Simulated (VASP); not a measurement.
Crystal: As2Se.

```
As Se
1.0
     4.68799    0.00000    0.00000
     0.00000    4.68799    0.00000
     0.00000    0.00000    4.09644
As Se
2 1
Direct
  0.00000 0.50000 0.00000
  0.50000 0.00000 0.00000
  0.00000 0.00000 0.00000
```

The cell was generated, and may not be a known phase.

- Program: VASP 6.6.1
- Task: relaxation of cell and atoms
- Functional: PBE
- Potentials or basis: VASP PAW PBE potentials, release 64 (As, Se)
- Cutoff: 500 eV
- k mesh: 4 × 4 × 5
- Occupations: gaussian, width 0.2 eV
- Spin: no spin polarisation

At the start: pressure 9.3 GPa; volume 30.01 Å³/atom.

**Question.** How do energy, volume and symmetry change on relaxing?

**Answer.** Over 17 steps the energy falls by 922.8 meV/atom and the volume is 25.66 Å³/atom (-14.5 %); space group P4/mmm (No. 123, to 0.1 Å) before and after.

Step by step:
```
step  energy change (eV)  largest force (eV/Å)  pressure (GPa)  volume (Å³)
   1              0.0000                0.0000            9.29        90.03
   2             -0.6665                0.0000           -4.82       113.62
   3             -0.8173                0.0000           -2.00       105.78
   4             -0.8181                0.0000           -1.76       105.27
   5             -0.9414                0.0000           -2.00       101.13
   6             -1.4546                0.0000           -2.16        88.51
   7             -1.2049                0.0000           27.05        62.46
   8             -1.7527                0.0000           -1.65        84.27
   9             -2.6683                0.0000            2.17        73.46
  10             -2.6035                0.0000            7.23        69.30
  11             -2.6941                0.0000            3.45        72.09
  12             -2.6795                0.0000            4.72        72.18
  13             -2.7156                0.0000            3.71        72.15
  14             -2.7566                0.0000            1.58        74.65
  15             -2.7673                0.0000           -0.27        77.21
  16             -2.7675                0.0000           -0.06        76.91
  17             -2.7685                0.0000           -0.02        76.97
```

Final structure:
```
CELL_PARAMETERS angstrom
5.36525 0.00000 0.00000
0.00000 5.36525 0.00000
0.00000 0.00000 2.67381
ATOMIC_POSITIONS crystal
As 0.00000 0.50000 0.00000
As 0.50000 0.00000 0.00000
Se 0.00000 0.00000 0.00000
```

Caveat: a cell axis changed by over 15 % at a fixed basis, so the end point is rough.

The PBE cell relaxation behind this (3 atoms in its input) took 6.4 min (wall time) on one MPI rank of Intel Xeon 8481C. Launch command: `mpirun -np 1 vasp_std > vasp.out`. The host was shared with other jobs.
